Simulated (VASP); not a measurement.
# HPb in VASP: a series of runs, part 2 of 2

VASP 6.6.1. Earlier steps stand in the parts before.

## Step 3: Single point, PBEsol, non-collinear spin, zero start, spin-orbit coupling

This run uses another cell than the first one.

The input, INCAR:

```
  ALGO = Normal
  DIPOL = 0.5 0.5 0.500
  EDIFF = 1E-7
  ENCUT = 520
  GGA = PS
  GGA_COMPAT = F
  IDIPOL = 3
  ISIF = 2
  ISMEAR = -1
  LASPH = T
  LCHARG = F
  LDIPOL = T
  LNONCOLLINEAR = T
  LORBIT = 11
  LORBMOM = T
  LREAL = F
  LSORBIT = T
  LWAVE = F
  MAGMOM = 0 0 0 0 0 0 0 0 0 0 0 0
  NBANDS = 44
  NELM = 150
  PREC = Accurate
  SIGMA = 0.05
```

The input, KPOINTS:

```
k-points
0
Gamma
  12 12 1
```

The input, POSCAR:

```
HPb
1.0
    4.9118194290      0.0000000000      0.0000000000
   -2.4559097145      4.2537604043      0.0000000000
    0.0000000000      0.0000000000     20.4218000000
Pb H
2 2
Direct
    0.3333333333      0.6666666667      0.4799438513
    0.6666666667      0.3333333333      0.5200561487
    0.3333333333      0.6666666667      0.3917391839
    0.6666666667      0.3333333333      0.6082608161
```

Potentials or basis: VASP PAW PBE potentials, release 64 (Pb_d, H).

Run with:

```sh
$ cat potpaw_PBE.64/Pb_d/POTCAR potpaw_PBE.64/H/POTCAR > POTCAR
$ mpirun -np 1 vasp_ncl > vasp.out
```

OUTCAR:

```text
EDIFF = 1E-7
   ENCUT = 520
   GGA = PS
   ISIF = 2
   ISMEAR = -1
   LASPH = T
   LNONCOLLINEAR = T
   LORBIT = 11
   LREAL = F
   LSORBIT = T
   NELM = 150
   PREC = Accurate

 ion  position               nearest neighbor table
   1  0.333  0.667  0.480-   3 1.80   2 2.95   2 2.95   2 2.95
   2  0.667  0.333  0.520-   4 1.80   1 2.95   1 2.95   1 2.95
   3  0.333  0.667  0.392-   1 1.80
   4  0.667  0.333  0.608-   2 1.80

  LATTYP: Found a hexagonal cell.
 ALAT       =     4.9118194290
 C/A-ratio  =     4.1576854148

  Lattice vectors:

 A1 = (   4.9118194290,   0.0000000000,   0.0000000000)
 A2 = (  -2.4559097145,   4.2537604043,   0.0000000000)
 A3 = (   0.0000000000,   0.0000000000,  20.4218000000)

Analysis of symmetry for initial positions (statically):
=====================================================================
 Subroutine PRICEL returns:
[... 1135 lines left out ...]
    -0.0136708    -0.0136066    -0.0419839     0.0000000    -0.0136708
    -0.0542098    -0.0136708     0.0000000    -0.0136708     0.0000000
 l=   3
     0.0000000     0.0000000     0.0000000     0.0000000     0.0000000     0.0000000     0.0000000
     0.0000000     0.0000000     0.0000000     0.0000000     0.0000000     0.0000000     0.0000000
     0.0000000     0.0000000     0.0000000     0.0000000     0.0000000     0.0000000     0.0000000
     0.0000000     0.0000000     0.0000000     0.0000000     0.0000000     0.0000000     0.0000000
[... 49 lines left out ...]
 l=   2
     0.0000000     0.0000000     0.0000000     0.0000000     0.0000000
     0.0000000     0.0000000     0.0000000     0.0000000     0.0000000
     0.0000000     0.0000000     0.0000000     0.0000000     0.0000000
     0.0000000     0.0000000     0.0000000     0.0000000     0.0000000
     0.0000000     0.0000000     0.0000000     0.0000000     0.0000000
 l=   3
     0.0000000     0.0000000     0.0000000     0.0000000     0.0000000     0.0000000     0.0000000
     0.0000000     0.0000000     0.0000000     0.0000000     0.0000000     0.0000000     0.0000000
     0.0000000     0.0000000     0.0000000     0.0000000     0.0000000     0.0000000     0.0000000
     0.0000000     0.0000000     0.0000000     0.0000000     0.0000000     0.0000000     0.0000000
     0.0000000     0.0000000     0.0000000     0.0000000     0.0000000     0.0000000     0.0000000
     0.0000000     0.0000000     0.0000000     0.0000000     0.0000000     0.0000000     0.0000000
     0.0000000     0.0000000     0.0000000     0.0000000     0.0000000     0.0000000     0.0000000

 total charge

# of ion       s       p       d       tot
------------------------------------------
    1        1.267   1.022   9.810  12.099
    2        1.267   1.022   9.810  12.099
    3        0.485   0.009   0.000   0.494
    4        0.485   0.009   0.000   0.494
--------------------------------------------------
tot          3.504   2.060  19.621  25.184

 magnetization (x)

# of ion       s       p       d       tot
------------------------------------------
    1       -0.000   0.000   0.000  -0.000
    2       -0.000   0.000   0.000   0.000
    3       -0.000  -0.000   0.000  -0.000
    4       -0.000  -0.000   0.000  -0.000
--------------------------------------------------
tot         -0.000   0.000   0.000  -0.000

 magnetization (y)

# of ion       s       p       d       tot
------------------------------------------
    1       -0.000   0.000  -0.000  -0.000
    2       -0.000  -0.000  -0.000  -0.000
    3        0.000   0.000   0.000   0.000
    4        0.000   0.000   0.000   0.000
--------------------------------------------------
tot          0.000   0.000  -0.000   0.000

 magnetization (z)

# of ion       s       p       d       tot
------------------------------------------
    1        0.000   0.000   0.000   0.000
    2        0.000   0.000   0.000   0.000
    3        0.000   0.000   0.000   0.000
    4        0.000   0.000   0.000   0.000
--------------------------------------------------
tot          0.000   0.000   0.000   0.000
```

OSZICAR:

```text
N       E                     dE             d eps       ncg     rms          rms(c)
DAV:   1     0.262098573044E+03    0.26210E+03   -0.11701E+04  2120   0.101E+03
DAV:   2     0.107483905367E+02   -0.25135E+03   -0.24628E+03  1992   0.314E+02
DAV:   3    -0.131469994948E+02   -0.23895E+02   -0.23767E+02  2128   0.129E+02
[... 19 lines left out ...]
DAV:  23    -0.136598585939E+02   -0.25900E-05   -0.47543E-08  1360   0.126E-03    0.164E-04
DAV:  24    -0.136598596722E+02   -0.10782E-05   -0.21236E-08  1432   0.553E-04    0.189E-04
DAV:  25    -0.136598598103E+02   -0.13814E-06   -0.10562E-09  1404   0.464E-04    0.805E-05
DAV:  26    -0.136598599260E+02   -0.11571E-06   -0.18084E-09  1228   0.336E-04    0.281E-05
DAV:  27    -0.136598599967E+02   -0.70712E-07   -0.13997E-09  1244   0.225E-04
   1 F= -.13659860E+02 E0= -.13659858E+02  d E =-.426114E-05  mag=    -0.0000     0.0000     0.0000
```

stdout:

```text
POSCAR found type information on POSCAR PbH
 POSCAR found :  2 types and       4 ions
 scaLAPACK will be used
 -----------------------------------------------------------------------------
|                                                                             |
|                                                                             |
|     You enforced a specific xc type in the INCAR file but a different       |
|     I HOPE YOU KNOW WHAT YOU ARE DOING!                                     |
|                                                                             |
 -----------------------------------------------------------------------------

 LDA part: xc-table for (Slater+PW92), standard interpolation
 POSCAR, INCAR and KPOINTS ok, starting setup
 FFT: planning ... GRIDC
 FFT: planning ... GRID_SOFT
 FFT: planning ... GRID
 WAVECAR not read
 entering main loop
```

Run time: 29 min. Hardware: 1 thread of Intel Xeon Platinum 8488C (Sapphire Rapids), shared host; peak memory 1.8 GiB.

Results:

| Quantity | Value |
| --- | --- |
| Free energy | -13.6599 eV |
| Largest force | 0.060 eV/Å |
| Net moment | 0.00 μB per cell |
| Valence electrons inside the program's atomic spheres | Pb 12.10; H 0.49 |

Forces in eV/Å, atoms in the order of the input:
```
Pb   0.000  0.000 -0.036
Pb   0.000  0.000  0.036
H    0.000  0.000  0.060
H    0.000  0.000 -0.060
```

Moments on the atoms (μB; x, y, z):
```
Pb  0.00 0.00 0.00
Pb  0.00 0.00 0.00
H   0.00 0.00 0.00
H   0.00 0.00 0.00
```

Caveat: the PAW data sets were made with another functional, which shifts forces and pressure a little.
